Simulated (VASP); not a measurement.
# AlNi2 in VASP: further runs

The runs below take AlNi2 through single point, with PBE.

Program: VASP 6.6.1. These are calculated values, not measurements. Logs are shortened: lines on timing, memory, paths and dates and some standing lists are left out, and cuts for length are marked.

## Step 1: The cell of the first run

The cell holds a slab with vacuum, 3 atoms: a = 2.242 Å, b = 2.242 Å, c = 10.943 Å, α = 90.00°, β = 90.00°, γ = 120.00°.

The cell was built from a structure type or drawn by symmetry, and may not be a known phase.

## Step 2: Single point, PBE, collinear spin, antiferromagnetic start

INCAR

```
  ALGO = Normal
  EDIFF = 1E-6
  ENCUT = 600
  GGA = PE
  GGA_COMPAT = False
  ISIF = 2
  ISMEAR = 0
  ISPIN = 2
  LASPH = True
  LCHARG = False
  LMAXMIX = 4
  LORBIT = 11
  LREAL = False
  LWAVE = False
  MAGMOM = 0 -2 2
  NBANDS = 22
  NELM = 200
  PREC = Accurate
  SIGMA = 0.1
```

KPOINTS

```
k-points
0
Gamma
  12 12 2
```

POSCAR

```
AlNi2
1.0
    2.2416210900      0.0000000000      0.0000000000
   -1.1208105500      1.9413008100      0.0000000000
    0.0000000000      0.0000000000     10.9433202400
Al Ni
1 2
Direct
    0.0000000000      0.0000000000      0.0000000000
    0.3333333300      0.6666666700      0.8968331200
    0.3333333300      0.6666666700      0.1031668800
```

Potentials or basis: VASP PAW PBE potentials, release 64 (Al, Ni).

Run with:

```bash
> cat potpaw_PBE.64/Al/POTCAR potpaw_PBE.64/Ni/POTCAR > POTCAR
> mpirun -np 1 vasp_std > vasp.out
```

OUTCAR:

```text
EDIFF = 1E-6
   ENCUT = 600
   GGA = PE
   ISIF = 2
   ISMEAR = 0
   ISPIN = 2
   LASPH = True
   LORBIT = 11
   LREAL = False
   NELM = 200
   PREC = Accurate

 ion  position               nearest neighbor table
   1  0.000  0.000  0.000-   2 1.72   3 1.72   2 1.72   3 1.72   2 1.72   3 1.72   2 2.82   3 2.82
                             2 2.82   3 2.82   2 2.82   3 2.82
   2  0.333  0.667  0.897-   1 1.72   1 1.72   1 1.72   3 2.26   1 2.82   1 2.82   1 2.82
   3  0.333  0.667  0.103-   1 1.72   1 1.72   1 1.72   2 2.26   1 2.82   1 2.82   1 2.82

  LATTYP: Found a hexagonal cell.
 ALAT       =     2.2416210900
 C/A-ratio  =     4.8818778021

  Lattice vectors:

 A1 = (   2.2416210900,   0.0000000000,   0.0000000000)
 A2 = (  -1.1208105500,   1.9413008100,   0.0000000000)
 A3 = (   0.0000000000,   0.0000000000,  10.9433202400)

Analysis of symmetry for initial positions (statically):
=====================================================================
 Subroutine PRICEL returns:
 Original cell was already a primitive cell.

 Routine SETGRP: Setting up the symmetry group for a
 hexagonal supercell.

 Subroutine GETGRP returns: Found 12 space group operations
 (whereof 12 operations were pure point group operations)
 out of a pool of 24 trial point group operations.

The static configuration has the point symmetry D_3h.

Analysis of symmetry for dynamics (positions and initial velocities):
=====================================================================
 Subroutine PRICEL returns:
 Original cell was already a primitive cell.

 Routine SETGRP: Setting up the symmetry group for a
 hexagonal supercell.

 Subroutine GETGRP returns: Found 12 space group operations
 (whereof 12 operations were pure point group operations)
 out of a pool of 24 trial point group operations.

The dynamic configuration has the point symmetry D_3h.

Analysis of structural, dynamic, and magnetic symmetry:
=====================================================================
 Subroutine PRICEL returns:
 Original cell was already a primitive cell.

 Routine SETGRP: Setting up the symmetry group for a
 hexagonal supercell.

 Subroutine GETGRP returns: Found 12 space group operations
 (whereof 12 operations were pure point group operations)
 out of a pool of 24 trial point group operations.

The overall configuration has the point symmetry D_3h.

 Subroutine INISYM returns: Found 12 space group operations
 (whereof 12 operations are pure point group operations),
 and found     1 'primitive' translations

----------------------------------------------------------------------------------------

                                     Primitive cell

  volume of cell :      47.6216

  direct lattice vectors                    reciprocal lattice vectors
     2.241621090  0.000000000  0.000000000     0.446105724  0.257559261  0.000000000
    -1.120810550  1.941300810  0.000000000     0.000000000  0.515118520  0.000000000
     0.000000000  0.000000000 10.943320240     0.000000000  0.000000000  0.091379945

  length of vectors
     2.241621090  2.241621093 10.943320240     0.515118521  0.515118520  0.091379945

  position of ions in fractional coordinates (direct lattice)
     0.000000000  0.000000000  0.000000000
     0.333333330  0.666666670  0.896833120
     0.333333330  0.666666670  0.103166880

  ion indices of the primitive-cell ions
   primitive index   ion index
                 1           1
                 2           2
                 3           3

----------------------------------------------------------------------------------------

 KPOINTS: k-points

Automatic generation of k-mesh.
 Grid dimensions read from file:
 generate k-points for:   12   12    2

 Generating k-lattice:

  Cartesian coordinates                     Fractional coordinates (reciprocal lattice)
     0.037175477  0.021463272  0.000000000     0.083333333  0.000000000  0.000000000
     0.000000000  0.042926543  0.000000000     0.000000000  0.083333333  0.000000000
     0.000000000  0.000000000  0.045689972     0.000000000  0.000000000  0.500000000

  Length of vectors
     0.042926543  0.042926543  0.045689972

  Shift w.r.t. Gamma in fractional coordinates (k-lattice)
     0.000000000  0.000000000  0.000000000

 Subroutine IBZKPT returns following result:
 ===========================================

 Found     38 irreducible k-points:

 Following reciprocal coordinates:
            Coordinates               Weight
  0.000000  0.000000  0.000000      1.000000
  0.083333  0.000000  0.000000      6.000000
  0.166667  0.000000  0.000000      6.000000
  0.250000 -0.000000  0.000000      6.000000
  0.333333  0.000000  0.000000      6.000000
  0.416667 -0.000000  0.000000      6.000000
[... 16 lines left out ...]
  0.250000 -0.000000  0.500000      6.000000
  0.333333  0.000000  0.500000      6.000000
 [... further k-points ...]
   k-points           NKPTS =     38   k-points in BZ     NKDIM =     38   number of bands    NBANDS=     22
   number of dos      NEDOS =    301   number of ions     NIONS =      3
   total plane-waves  NPLWV =  29160
   dimension x,y,z NGX =    18 NGY =   18 NGZ =   90
   dimension x,y,z NGXF=    36 NGYF=   36 NGZF=  180
   ions per type =               1   2
   NGX,Y,Z   is equivalent  to a cutoff of  13.35, 13.35, 13.67 a.u.
   NGXF,Y,Z  is equivalent  to a cutoff of  26.70, 26.70, 27.34 a.u.
 SYSTEM =  unknown system
   PREC   = accura    normal or accurate (medium, high low for compatibility)
   ISTART =      0    job   : 0-new  1-cont  2-samecut
   ICHARG =      2    charge: 1-file 2-atom 10-const
   ISPIN  =      2    spin polarized calculation?
   LNONCOLLINEAR =      F non collinear calculations
   LSORBIT =      F    spin-orbit coupling
   LASPH  =      T    aspherical Exc in radial PAW
   ENCUT  =  600.0 eV  44.10 Ry    6.64 a.u.   4.48  4.48 21.86*2*pi/ulx,y,z
   NELM   =    200;   NELMIN=  2; NELMDL= -5     # of ELM steps
   EDIFF  = 0.1E-05   stopping-criterion for ELM
   LREAL  =      F    real-space projection
   EDIFFG = 0.1E-04   stopping-criterion for IOM
   NSW    =      0    number of steps for IOM
   IBRION =     -1    ionic relax: 0-MD 1-quasi-New 2-CG
   NFREE  =      0    steps in history (QN), initial steepest desc. (CG)
   ISIF   =      2    stress and relaxation
   ISYM   =      2    0-nonsym 1-usesym 2-fastsym
   POTIM  = 0.5000    time-step for ionic-motion
   TEBEG  =    0.0;   TEEND  =   0.0 temperature during run
   PSTRESS=    0.0 pullay stress
   NELECT =      23.0000    total number of electrons
   NUPDOWN=      -1.0000    fix difference up-down
   EMIN   =  10.00;   EMAX   =-10.00  energy-range for DOS
   EFERMI =   0.00;   METHOD = LEGACY
   ISMEAR =     0;   SIGMA  =   0.10  broadening in eV -4-tet -1-fermi 0-gaus
   EFERMI_NEDOS =   21; number of points for ismear=-14 and -15
   IALGO  =     38    algorithm
   IMIX   =      4    mixing-type and parameters
     AMIX     =   0.40;   BMIX     =  1.00
     AMIX_MAG =   1.60;   BMIX_MAG =  1.00
  volume/ion in A,a.u.               =      15.87       107.12
  Fermi-wavevector in a.u.,A,eV,Ry     =   1.284447  2.427252 22.446934  1.649803
  Thomas-Fermi vector in A             =   2.416640
   LORBIT       =     11    0 simple, 1 ext, 2 COOP (PROOUT), +10 PAW based schemes
   GGA     = PE    functional components
   LHFCALC =     F    Hartree Fock is set to
   AEXX    =    0.0000 exact exchange contribution
   IVDW    =     0    specifies the selected vdW correction
   LEPSILON=     F    determine dielectric tensor
   LRPA    =     F    only Hartree local field effects (RPA)
 spin polarized calculation
 Gauss-broadening in eV      SIGMA  =   0.10
  energy-cutoff  :      600.00
  volume of cell :       47.62
 maximum number of plane-waves:      1628
 NGX is ok and might be reduce to    18
   NGX =  9   NGY =  9   NGZ = 43

 number of electron      23.0000002 magnetization      -0.0000000

 number of electron      23.0000002 magnetization       0.0000000

 Free energy of the ion-electron system (eV)
  ---------------------------------------------------
  ext. energy  EPLUGINS =         0.00000000
  ---------------------------------------------------
  free energy    TOTEN  =         6.29663372 eV

  energy without entropy =        6.30479382  energy(sigma->0) =        6.30071377

 E-fermi :   5.1116     XC(G=0):  -7.9455

 val. band max:        5.0749677647   @ k =   0.1667   0.0000   0.5000
 cond. band min:       5.1585872671   @ k =   0.3333   0.1667   0.0000
 fundamental gap:      0.0836195024
 Fermi energy:         5.1116417038

 spin component 1

 k-point     1 :       0.0000    0.0000    0.0000
  band No.  band energies     occupation
      1      -9.6532      1.00000
      2      -4.5414      1.00000
      3      -3.0790      1.00000
      4       0.5283      1.00000
      5       0.5283      1.00000
      6       0.5764      1.00000
[... 14 lines left out ...]
     21      22.4712      0.00000
     22      26.8492      0.00000

 k-point     2 :       0.0833    0.0000    0.0000
  band No.  band energies     occupation
      1      -9.4035      1.00000
      2      -4.2378      1.00000
      3      -2.9192      1.00000
      4       0.3628      1.00000
      5       0.3982      1.00000
      6       0.7037      1.00000
[... 14 lines left out ...]
     21      22.3006      0.00000
     22      27.4237      0.00000

 k-point     3 :       0.1667    0.0000    0.0000
  band No.  band energies     occupation
      1      -8.6951      1.00000
      2      -3.4009      1.00000
      3      -2.5018      1.00000
      4      -0.2458      1.00000
      5       0.1143      1.00000
      6       0.5710      1.00000
[... 14 lines left out ...]
     21      22.3790      0.00000
     22      25.8288      0.00000
[... 476 lines left out ...]
 k-point    23 :       0.2500   -0.0000    0.5000
  band No.  band energies     occupation
      1      -7.6519      1.00000
      2      -2.4133      1.00000
      3      -2.0899      1.00000
      4      -1.0258      1.00000
      5       0.0778      1.00000
      6       0.4977      1.00000
[... 14 lines left out ...]
     21      21.9510      0.00000
     22      24.2866      0.00000

 k-point    24 :       0.3333    0.0000    0.5000
  band No.  band energies     occupation
      1      -6.4804      1.00000
      2      -2.1330      1.00000
      3      -2.0950      1.00000
      4      -1.6691      1.00000
      5       0.3354      1.00000
      6       1.1164      1.00000
[... 14 lines left out ...]
     21      21.4565      0.00000
     22      22.4123      0.00000

 [... further k-points ...]

 spin component 2

 k-point     1 :       0.0000    0.0000    0.0000
  band No.  band energies     occupation
      1      -9.6532      1.00000
      2      -4.5414      1.00000
      3      -3.0790      1.00000
      4       0.5283      1.00000
      5       0.5283      1.00000
      6       0.5764      1.00000
[... 14 lines left out ...]
     21      22.4712      0.00000
     22      26.8492      0.00000

 k-point     2 :       0.0833    0.0000    0.0000
  band No.  band energies     occupation
      1      -9.4035      1.00000
      2      -4.2378      1.00000
      3      -2.9192      1.00000
      4       0.3628      1.00000
      5       0.3982      1.00000
      6       0.7037      1.00000
[... 14 lines left out ...]
     21      22.3006      0.00000
     22      27.4237      0.00000

 k-point     3 :       0.1667    0.0000    0.0000
  band No.  band energies     occupation
      1      -8.6951      1.00000
      2      -3.4009      1.00000
      3      -2.5018      1.00000
      4      -0.2458      1.00000
      5       0.1143      1.00000
      6       0.5710      1.00000
[... 14 lines left out ...]
     21      22.3790      0.00000
     22      25.8288      0.00000
[... 476 lines left out ...]
 k-point    23 :       0.2500   -0.0000    0.5000
  band No.  band energies     occupation
      1      -7.6519      1.00000
      2      -2.4133      1.00000
      3      -2.0899      1.00000
      4      -1.0258      1.00000
      5       0.0778      1.00000
      6       0.4977      1.00000
[... 14 lines left out ...]
     21      21.9510      0.00000
     22      24.2866      0.00000

 k-point    24 :       0.3333    0.0000    0.5000
  band No.  band energies     occupation
      1      -6.4804      1.00000
      2      -2.1330      1.00000
      3      -2.0950      1.00000
      4      -1.6691      1.00000
      5       0.3354      1.00000
      6       1.1164      1.00000
[... 14 lines left out ...]
     21      21.4565      0.00000
     22      22.4123      0.00000

 [... further k-points ...]
[... 5 lines left out ...]
  --------------------------------------------------------------------------------------
  -------------------------------------------------------------------------------------
  Total       57.9844834     57.9844835     64.4202089     -0.0000001      0.0000000      0.0000000
  in kB     1950.8246152   1950.8246160   2167.3475709     -0.0000050      0.0000000      0.0000000
  external PRESSURE =    2022.9989340 kB  Pullay stress =       0.0000000 kB

 VOLUME and BASIS-vectors are now :
 -----------------------------------------------------------------------------
  energy-cutoff  :      600.00
  volume of cell :       47.62
      direct lattice vectors                 reciprocal lattice vectors
     2.241621090  0.000000000  0.000000000     0.446105724  0.257559261  0.000000000
    -1.120810550  1.941300810  0.000000000     0.000000000  0.515118520  0.000000000
     0.000000000  0.000000000 10.943320240     0.000000000  0.000000000  0.091379945

 POSITION                                       TOTAL-FORCE (eV/Angst)
 -----------------------------------------------------------------------------------
      0.00000      0.00000      0.00000        -0.000000      0.000000      0.000000
     -0.00000      1.29420      9.81433         0.000000     -0.000000    -28.533723
     -0.00000      1.29420      1.12899         0.000000      0.000000     28.533723
 -----------------------------------------------------------------------------------
    total drift:                               -0.000001      0.000000      0.000000

  FREE ENERGIE OF THE ION-ELECTRON SYSTEM (eV)
  ---------------------------------------------------
  free  energy   TOTEN  =         6.2966337209 eV

  energy  without entropy=        6.3047938222  energy(sigma->0) =        6.30071377

 total charge

# of ion       s       p       d       tot
------------------------------------------
    1        0.753   1.106   0.000   1.859
    2        0.839   1.020   9.177  11.037
    3        0.839   1.020   9.177  11.037
--------------------------------------------------
tot          2.431   3.146  18.355  23.932

 magnetization (x)

# of ion       s       p       d       tot
------------------------------------------
    1        0.000   0.000   0.000   0.000
    2        0.000   0.000   0.000   0.000
    3       -0.000  -0.000  -0.000  -0.000
--------------------------------------------------
tot          0.000   0.000   0.000   0.000
```

It took 2.5 min on 1 thread of AMD EPYC 7R13, shared host; peak memory 0.21 GiB.

What came out:

```yaml
Free_energy: 6.2966 eV
Largest_force: 28.534 eV/Å
Net_moment: 0.00 μB per cell
```

Forces in eV/Å, atoms in the order of the input:
```
Al    0.000   0.000   0.000
Ni    0.000   0.000 -28.534
Ni    0.000   0.000  28.534
```

## Step 3: Single point, PBE

This run uses another cell than the first one, of 12.47 Å³/atom.

INCAR

```
PREC = Accurate ; ENCUT = 600
EDIFF = 1E-6 ; ISMEAR = 0
SIGMA = 0.1 ; LREAL = F
LASPH = T ; NELM = 120
ALGO = Normal ; ISIF = 2
LWAVE = F ; LCHARG = T
GGA = PE ; LELF = T
LVHAR = T ; NBANDS = 18
GGA_COMPAT = F
```

KPOINTS

```
Automatic mesh
0
Gamma
  18 18 8
```

POSCAR

```
AlNi2
1.0
    2.6457567717      0.0000000000      0.0000000000
   -1.3228783858      2.2912925766      0.0000000000
    0.0000000000      0.0000000000      6.1717777227
Al Ni
1 2
Direct
    0.0000000000      0.0000000000      0.0000000000
    0.3333333333      0.6666666667      0.6923495059
    0.3333333333      0.6666666667      0.3076504941
```

Potentials or basis: VASP PAW PBE potentials, release 64 (Al, Ni).

Run with:

```bash
> cat potpaw_PBE.64/Al/POTCAR potpaw_PBE.64/Ni/POTCAR > POTCAR
> mpirun -np 1 vasp_std > vasp.out
```

It took 2.9 min on 1 thread of AMD EPYC 7R13, shared host; peak memory 0.25 GiB.

Results (log left out):

| Property | Result |
| --- | --- |
| Free energy | -15.0049 eV |
| Pressure | 0.1 GPa |
| Largest force | 0.011 eV/Å |
| Band gap on the k mesh | zero (an odd number of electrons rules out a gap without spin polarisation) |

Forces in eV/Å, atoms in the order of the input:
```
Al   0.000  0.000  0.000
Ni   0.000  0.000 -0.011
Ni   0.000  0.000  0.011
```

Stress tensor (GPa, compression positive):
```
 0.17  0.00  0.00
 0.00  0.17  0.00
 0.00  0.00 -0.01
```

Levels at points of the mesh, in eV from the Fermi level:
| k point | band 8 | band 9 | band 10 | band 11 | band 12 | band 13 | band 14 | band 15 | band 16 | band 17 |
| --- | --- | --- | --- | --- | --- | --- | --- | --- | --- | --- |
| (0.00, 0.00, 0.00) | -1.40 | -1.40 | -1.13 | -1.13 | -0.61 | -0.61 | 7.08 | 8.13 | 14.33 | 14.33 |
| (0.50, 0.00, 0.00) | -0.86 | -0.81 | -0.56 | -0.17 | -0.12 | 2.10 | 3.62 | 4.14 | 4.28 | 9.39 |
| (0.00, 0.00, 0.50) | -1.41 | -1.15 | -1.09 | -1.09 | -0.65 | -0.65 | 3.21 | 13.19 | 14.46 | 14.46 |
| (0.50, 0.00, 0.50) | -0.94 | -0.57 | -0.17 | -0.12 | 0.27 | 0.72 | 3.36 | 5.42 | 6.17 | 9.61 |

Spin polarisation is off, so any magnetic state and its effect on volume and gap are missing.
